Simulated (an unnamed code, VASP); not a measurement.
## Two plane-wave programs on N

```
N
1.0
     8.33955    0.00000    0.00000
     0.00000    8.33955    0.00000
     0.00000    0.00000    8.33955
N
20
Direct
  0.22001 0.82752 0.39505
  0.18473 0.85298 0.27140
  0.35849 0.85103 0.85890
  0.45860 0.93065 0.88764
  0.88761 0.90670 0.61779
  0.96840 0.91150 0.72092
  0.88359 0.57311 0.93255
  0.97384 0.58363 0.02700
  0.90685 0.48732 0.46816
  0.92462 0.35942 0.49093
  0.45508 0.49245 0.97510
  0.47941 0.45950 0.85062
  0.15070 0.22919 0.13859
  0.19338 0.20639 0.01679
  0.78649 0.12494 0.02804
  0.72711 0.22203 0.09307
  0.60774 0.87532 0.30508
  0.65536 0.76386 0.25516
  0.37024 0.43778 0.41816
  0.48814 0.38093 0.42477
```

Alike in both runs: functional r2SCAN; k mesh 1 × 1 × 1; occupations fermi-dirac, width 0.05 eV; no spin polarisation.

The unnamed code relaxed the structure, and its values are those at the end. VASP's run is a single point on that final structure, the one shown.

|  | VASP | unnamed code |
| --- | --- | --- |
| version | VASP 6.6.1 | unnamed code |
| potentials or method | VASP PAW PBE potentials, release 64 (N_h) | scalar-relativistic, plane waves, PAW |
| plane-wave cutoff (eV) | 1080 | 500 |
| valence electrons in the cell | 100 | 100 |

|  | VASP | unnamed code | unnamed code less VASP |
| --- | --- | --- | --- |
| rms of the force components (eV/Å) | 0.020 | 0.018 | -0.0023 |

VASP's potentials were made for PBE, not for r2SCAN.

Run times:

- unnamed code: 5.0 min of wall time on 1 thread of an Arm Neoverse N1, started by `dft run input.yaml --threads 1 --pin off --max-ram 3072MiB --backend cpu --events-out ev --progress --plain --runs-dir out`.

Each time is that of a single run on a host shared with other jobs, which can slow it. The unnamed code's time covers its whole relaxation, of 8 steps. The unnamed code was a development build. These times show the scale of the cost.
